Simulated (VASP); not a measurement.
# PtSeO in VASP: notebook

PtSeO is run at these levels: r2SCAN; tasks: single point.

All numbers are computed with VASP 6.6.1; they aren't measurements. Logs are shortened: lines on timing, memory, paths and dates and some standing lists are left out, and cuts for length are marked.

**1. The cell of the first run**

The cell holds a slab with vacuum, 3 atoms: a = 3.266 Å, b = 3.266 Å, c = 29.296 Å, α = 90.00°, β = 90.00°, γ = 120.00°.

**2. Single point, r2SCAN (strain -5.0%)**

Contents of POSCAR:

```
PtSeO
1.0
    3.2660151043      0.0000000000      0.0000000000
   -1.6330075521      2.8284520495      0.0000000000
    0.0000000000      0.0000000000     29.2963762120
Pt O Se
1 1 1
Direct
    0.0000000000      0.0000000000      0.3119834888
    0.3333333333      0.6666666667      0.3471299403
    0.6666666667      0.3333333333      0.2625022618
```

Contents of INCAR.step1:

```
PREC = Accurate ; ENCUT = 520
ISMEAR = 0 ; SIGMA = 0.01
LREAL = F ; LASPH = T
NELM = 100 ; LDIPOL = T
IDIPOL = 3 ; DIPOL = 0.5 0.5 0.307
NBANDS = 18 ; GGA = PE
ALGO = Normal ; EDIFF = 1E-4
LWAVE = T ; LCHARG = F
```

Contents of INCAR.step2:

```
PREC = Accurate ; ENCUT = 520
EDIFF = 1E-6 ; ISMEAR = 0
SIGMA = 0.01 ; LREAL = F
LASPH = T ; NELM = 100
ALGO = Normal ; ISIF = 2
LWAVE = F ; LCHARG = F
LDIPOL = T ; IDIPOL = 3
DIPOL = 0.5 0.5 0.307 ; METAGGA = R2SCAN
LMIXTAU = T ; NBANDS = 18
ISTART = 1
```

Contents of KPOINTS:

```
Automatic mesh
0
Gamma
  12 12 1
```

Potentials or basis: VASP PAW PBE potentials, release 64 (Pt, O, Se).

The run is started by

```console
> cat potpaw_PBE.64/Pt/POTCAR potpaw_PBE.64/O/POTCAR potpaw_PBE.64/Se/POTCAR > POTCAR
> cp INCAR.step1 INCAR
> mpirun -np 1 vasp_std > vasp.out
> cp INCAR.step2 INCAR
> mpirun -np 1 vasp_std > vasp.out
```

OUTCAR:

```text
PREC = Accurate
   ENCUT = 520
   EDIFF = 1E-6
   ISMEAR = 0
   LREAL = F
   LASPH = T
   NELM = 100
   ISIF = 2
   METAGGA = R2SCAN
   ISTART = 1

 ion  position               nearest neighbor table
   1  0.000  0.000  0.312-   2 2.15   2 2.15   2 2.15   3 2.38   3 2.38   3 2.38
   2  0.333  0.667  0.347-   1 2.15   1 2.15   1 2.15
   3  0.667  0.333  0.263-   1 2.38   1 2.38   1 2.38

  LATTYP: Found a hexagonal cell.
 ALAT       =     3.2660151043
 C/A-ratio  =     8.9700675828

  Lattice vectors:

 A1 = (   3.2660151043,   0.0000000000,   0.0000000000)
 A2 = (  -1.6330075521,   2.8284520495,   0.0000000000)
 A3 = (   0.0000000000,   0.0000000000,  29.2963762120)

Analysis of symmetry for initial positions (statically):
=====================================================================
 Subroutine PRICEL returns:
 Original cell was already a primitive cell.

 Routine SETGRP: Setting up the symmetry group for a
 hexagonal supercell.

 Subroutine GETGRP returns: Found  6 space group operations
 (whereof  6 operations were pure point group operations)
 out of a pool of 24 trial point group operations.

The static configuration has the point symmetry C_3v.

Analysis of symmetry for dynamics (positions and initial velocities):
=====================================================================
 Subroutine PRICEL returns:
 Original cell was already a primitive cell.

 Routine SETGRP: Setting up the symmetry group for a
 hexagonal supercell.

 Subroutine GETGRP returns: Found  6 space group operations
 (whereof  6 operations were pure point group operations)
 out of a pool of 24 trial point group operations.

The dynamic configuration has the point symmetry C_3v.

 Subroutine INISYM returns: Found  6 space group operations
 (whereof  6 operations are pure point group operations),
 and found     1 'primitive' translations

----------------------------------------------------------------------------------------

                                     Primitive cell

  volume of cell :     270.6331

  direct lattice vectors                    reciprocal lattice vectors
     3.266015104  0.000000000  0.000000000     0.306183520  0.176775138  0.000000000
    -1.633007552  2.828452050  0.000000000     0.000000000  0.353550275  0.000000000
     0.000000000  0.000000000 29.296376212     0.000000000  0.000000000  0.034133914

  length of vectors
     3.266015104  3.266015104 29.296376212     0.353550275  0.353550275  0.034133914

  position of ions in fractional coordinates (direct lattice)
     0.000000000  0.000000000  0.311983489
     0.333333333  0.666666667  0.347129940
     0.666666667  0.333333333  0.262502262

  ion indices of the primitive-cell ions
   primitive index   ion index
                 1           1
                 2           2
                 3           3

----------------------------------------------------------------------------------------

 KPOINTS: Automatic mesh

Automatic generation of k-mesh.
 Grid dimensions read from file:
 generate k-points for:   12   12    1

 Generating k-lattice:

  Cartesian coordinates                     Fractional coordinates (reciprocal lattice)
     0.025515293  0.014731261  0.000000000     0.083333333 -0.000000000  0.000000000
     0.000000000  0.029462523  0.000000000     0.000000000  0.083333333  0.000000000
     0.000000000  0.000000000  0.034133914     0.000000000  0.000000000  1.000000000

  Length of vectors
     0.029462523  0.029462523  0.034133914

  Shift w.r.t. Gamma in fractional coordinates (k-lattice)
     0.000000000  0.000000000  0.000000000

 Subroutine IBZKPT returns following result:
 ===========================================

 Found     19 irreducible k-points:

 Following reciprocal coordinates:
            Coordinates               Weight
  0.000000  0.000000  0.000000      1.000000
  0.083333  0.000000  0.000000      6.000000
  0.166667 -0.000000  0.000000      6.000000
  0.250000  0.000000  0.000000      6.000000
  0.333333 -0.000000  0.000000      6.000000
  0.416667 -0.000000  0.000000      6.000000
[... 11 lines left out ...]
  0.333333  0.250000  0.000000     12.000000
  0.333333  0.333333  0.000000      2.000000
   k-points           NKPTS =     19   k-points in BZ     NKDIM =     19   number of bands    NBANDS=     18
   number of dos      NEDOS =    301   number of ions     NIONS =      3
   total plane-waves  NPLWV = 129024
   dimension x,y,z NGX =    24 NGY =   24 NGZ =  224
   dimension x,y,z NGXF=    48 NGYF=   48 NGZF=  448
   ions per type =               1   1   1
   NGX,Y,Z   is equivalent  to a cutoff of  12.22, 12.22, 12.71 a.u.
   NGXF,Y,Z  is equivalent  to a cutoff of  24.43, 24.43, 25.42 a.u.
 SYSTEM =  unknown system
   PREC   = accura    normal or accurate (medium, high low for compatibility)
   ISTART =      1    job   : 0-new  1-cont  2-samecut
   ICHARG =      0    charge: 1-file 2-atom 10-const
   ISPIN  =      1    spin polarized calculation?
   LNONCOLLINEAR =      F non collinear calculations
   LSORBIT =      F    spin-orbit coupling
   LASPH  =      T    aspherical Exc in radial PAW
   ENCUT  =  520.0 eV  38.22 Ry    6.18 a.u.   6.07  6.07 54.47*2*pi/ulx,y,z
   NELM   =    100;   NELMIN=  2; NELMDL=  0     # of ELM steps
   EDIFF  = 0.1E-05   stopping-criterion for ELM
   LREAL  =      F    real-space projection
   EDIFFG = 0.1E-04   stopping-criterion for IOM
   NSW    =      0    number of steps for IOM
   IBRION =     -1    ionic relax: 0-MD 1-quasi-New 2-CG
   NFREE  =      0    steps in history (QN), initial steepest desc. (CG)
   ISIF   =      2    stress and relaxation
   ISYM   =      2    0-nonsym 1-usesym 2-fastsym
   POTIM  = 0.5000    time-step for ionic-motion
   TEBEG  =    0.0;   TEEND  =   0.0 temperature during run
   PSTRESS=    0.0 pullay stress
   NELECT =      22.0000    total number of electrons
   NUPDOWN=      -1.0000    fix difference up-down
   EMIN   =  10.00;   EMAX   =-10.00  energy-range for DOS
   EFERMI =   0.00;   METHOD = LEGACY
   ISMEAR =     0;   SIGMA  =   0.01  broadening in eV -4-tet -1-fermi 0-gaus
   EFERMI_NEDOS =   21; number of points for ismear=-14 and -15
   IALGO  =     38    algorithm
   IMIX   =      4    mixing-type and parameters
     AMIX     =   0.40;   BMIX     =  1.00
     AMIX_MAG =   1.60;   BMIX_MAG =  1.00
  volume/ion in A,a.u.               =      90.21       608.77
  Fermi-wavevector in a.u.,A,eV,Ry     =   0.709178  1.340153  6.842830  0.502934
  Thomas-Fermi vector in A             =   1.795691
   LORBIT       =      0    0 simple, 1 ext, 2 COOP (PROOUT), +10 PAW based schemes
   METAGGA = R2SCAN    functional components
   LHFCALC =     F    Hartree Fock is set to
   AEXX    =    0.0000 exact exchange contribution
   IVDW    =     0    specifies the selected vdW correction
   LEPSILON=     F    determine dielectric tensor
   LRPA    =     F    only Hartree local field effects (RPA)
 non-spin polarized calculation
 Gauss-broadening in eV      SIGMA  =   0.01
  energy-cutoff  :      520.00
  volume of cell :      270.63
 maximum number of plane-waves:      7362
   NGX = 13   NGY = 13   NGZ =109

 number of electron      22.0000004 magnetization

 dipolmoment           0.000000      0.000000      0.161006 electrons x Angstroem

 Free energy of the ion-electron system (eV)
  ---------------------------------------------------
  ext. energy  EPLUGINS =         0.00000000
  ---------------------------------------------------
  free energy    TOTEN  =       -72.34180681 eV

  energy without entropy =      -72.34180681  energy(sigma->0) =      -72.34180681

 E-fermi :  -4.3917     XC(G=0):  -2.2710

 val. band max:       -4.4467280348   @ k =   0.1667   0.0833   0.0000
 cond. band min:      -3.6100518972   @ k =   0.3333   0.3333   0.0000
 fundamental gap:      0.8366761376
 Fermi energy:        -4.3916996319

 k-point     1 :       0.0000    0.0000    0.0000
  band No.  band energies     occupation
      1     -23.1454      2.00000
      2     -19.7990      2.00000
      3     -10.9501      2.00000
      4     -10.4680      2.00000
      5     -10.4680      2.00000
      6      -7.6218      2.00000
[... 10 lines left out ...]
     17       2.0815      0.00000
     18       3.1707      0.00000

 k-point     2 :       0.0833    0.0000    0.0000
  band No.  band energies     occupation
      1     -23.1058      2.00000
      2     -19.7476      2.00000
      3     -10.9842      2.00000
      4     -10.3998      2.00000
      5     -10.3449      2.00000
      6      -7.8143      2.00000
[... 10 lines left out ...]
     17       2.2460      0.00000
     18       3.3137      0.00000

 k-point     3 :       0.1667   -0.0000    0.0000
  band No.  band energies     occupation
      1     -23.0030      2.00000
      2     -19.5874      2.00000
      3     -10.9950      2.00000
      4     -10.2247      2.00000
      5     -10.0700      2.00000
      6      -8.4331      2.00000
[... 10 lines left out ...]
     17       2.7047      0.00000
     18       3.6904      0.00000

 k-point     4 :       0.2500    0.0000    0.0000
  band No.  band energies     occupation
      1     -22.8772      2.00000
      2     -19.3124      2.00000
      3     -10.9149      2.00000
      4     -10.0391      2.00000
      5      -9.9881      2.00000
      6      -9.0552      2.00000
[... 10 lines left out ...]
     17       3.2667      0.00000
     18       3.9173      0.00000

 k-point     5 :       0.3333   -0.0000    0.0000
  band No.  band energies     occupation
      1     -22.7702      2.00000
      2     -18.9503      2.00000
      3     -11.0751      2.00000
      4     -10.3607      2.00000
      5      -9.9616      2.00000
      6      -8.7920      2.00000
[... 10 lines left out ...]
     17       3.4948      0.00000
     18       3.9076      0.00000

 k-point     6 :       0.4167   -0.0000    0.0000
  band No.  band energies     occupation
      1     -22.7043      2.00000
      2     -18.6062      2.00000
      3     -11.7452      2.00000
      4     -10.1043      2.00000
      5      -9.9805      2.00000
      6      -8.4076      2.00000
[... 10 lines left out ...]
     17       4.1493      0.00000
     18       4.9326      0.00000

 k-point     7 :       0.5000    0.0000    0.0000
  band No.  band energies     occupation
      1     -22.6828      2.00000
      2     -18.4570      2.00000
      3     -12.0392      2.00000
      4     -10.0002      2.00000
      5      -9.9032      2.00000
      6      -8.3378      2.00000
[... 10 lines left out ...]
     17       5.0728      0.00000
     18       5.5223      0.00000

 k-point     8 :       0.0833    0.0833    0.0000
  band No.  band energies     occupation
      1     -23.0346      2.00000
      2     -19.6416      2.00000
      3     -10.9984      2.00000
      4     -10.2817      2.00000
      5     -10.1497      2.00000
      6      -8.1110      2.00000
[... 10 lines left out ...]
     17       2.5601      0.00000
     18       3.5761      0.00000
[... 124 lines left out ...]
     17       4.1048      0.00000
     18       5.0268      0.00000

 k-point    15 :       0.3333    0.1667    0.0000
  band No.  band energies     occupation
      1     -22.6781      2.00000
      2     -18.4976      2.00000
      3     -11.5052      2.00000
      4     -10.1349      2.00000
      5      -9.7875      2.00000
      6      -8.9209      2.00000
[... 10 lines left out ...]
     17       4.9447      0.00000
     18       5.3953      0.00000

 k-point    16 :       0.4167    0.1667    0.0000
  band No.  band energies     occupation
      1     -22.6599      2.00000
      2     -18.3669      2.00000
      3     -11.7213      2.00000
      4     -10.1725      2.00000
      5      -9.6650      2.00000
      6      -8.7423      2.00000
[... 10 lines left out ...]
     17       5.5660      0.00000
     18       5.8151      0.00000

 k-point    17 :       0.2500    0.2500    0.0000
  band No.  band energies     occupation
      1     -22.6766      2.00000
      2     -18.5109      2.00000
      3     -11.2596      2.00000
      4     -10.0926      2.00000
      5      -9.7255      2.00000
      6      -9.3934      2.00000
[... 10 lines left out ...]
     17       5.0056      0.00000
     18       5.1428      0.00000

 k-point    18 :       0.3333    0.2500    0.0000
  band No.  band energies     occupation
      1     -22.6469      2.00000
      2     -18.3144      2.00000
      3     -11.3739      2.00000
      4     -10.3448      2.00000
      5      -9.6179      2.00000
      6      -9.1448      2.00000
[... 10 lines left out ...]
     17       5.6068      0.00000
     18       6.2209      0.00000

 k-point    19 :       0.3333    0.3333    0.0000
  band No.  band energies     occupation
      1     -22.6358      2.00000
      2     -18.2451      2.00000
      3     -11.1507      2.00000
      4     -10.6329      2.00000
      5      -9.6919      2.00000
      6      -8.9659      2.00000
[... 10 lines left out ...]
     17       6.2708      0.00000
     18       6.7887      0.00000

------------------------ aborting loop because EDIFF is reached ----------------------------------------

 vacuum level on the upper side and lower side of the slab       (xc-potential included)         1.547        -1.550

  FORCE on cell =-STRESS in cart. coord.  units (eV):
  Direction    XX          YY          ZZ          XY          YZ          ZX
  --------------------------------------------------------------------------------------
  -------------------------------------------------------------------------------------
  Total        3.5196363      3.5196363      0.1447209      0.0000000     -0.0000000      0.0000000
  in kB       20.8366291     20.8366291      0.8567637      0.0000000     -0.0000000      0.0000000
  external PRESSURE =      14.1766739 kB  Pullay stress =       0.0000000 kB

 VOLUME and BASIS-vectors are now :
 -----------------------------------------------------------------------------
  energy-cutoff  :      520.00
  volume of cell :      270.63
      direct lattice vectors                 reciprocal lattice vectors
     3.266015104  0.000000000  0.000000000     0.306183520  0.176775138  0.000000000
    -1.633007552  2.828452050  0.000000000     0.000000000  0.353550275  0.000000000
     0.000000000  0.000000000 29.296376212     0.000000000  0.000000000  0.034133914

 POSITION                                       TOTAL-FORCE (eV/Angst)
 -----------------------------------------------------------------------------------
      0.00000      0.00000      9.13999        -0.000000      0.000000     -0.005509
     -0.00000      1.88563     10.16965        -0.000000     -0.000000      0.071561
      1.63301      0.94282      7.69037         0.000000     -0.000000     -0.066052
 -----------------------------------------------------------------------------------
    total drift:                                0.000001     -0.000001      0.001025

  FREE ENERGIE OF THE ION-ELECTRON SYSTEM (eV)
  ---------------------------------------------------
  free  energy   TOTEN  =       -72.3418068132 eV

  energy  without entropy=      -72.3418068132  energy(sigma->0) =      -72.34180681

 vacuum level on the upper side and lower side of the slab         3.612         0.458
```

It took 14 min on 1 thread of Intel Xeon 8259CL, shared host; peak memory 0.47 GiB.

Results:

* Free energy: -72.3418 eV
* Largest force: 0.072 eV/Å
* Band gap on the k mesh: 0.84 eV (least direct gap 1.26 eV)

Forces in eV/Å, atoms in the order of the input:
```
Pt   0.000  0.000 -0.006
O    0.000  0.000  0.072
Se   0.000  0.000 -0.066
```

Caveat: the cell differs from its parent crystal (strain -5.0%); the PAW data sets were made with another functional, which shifts forces and pressure a little; spin-orbit coupling is left out, which moves the levels of the heavy elements.

(Part 1 of 2 ends here.)
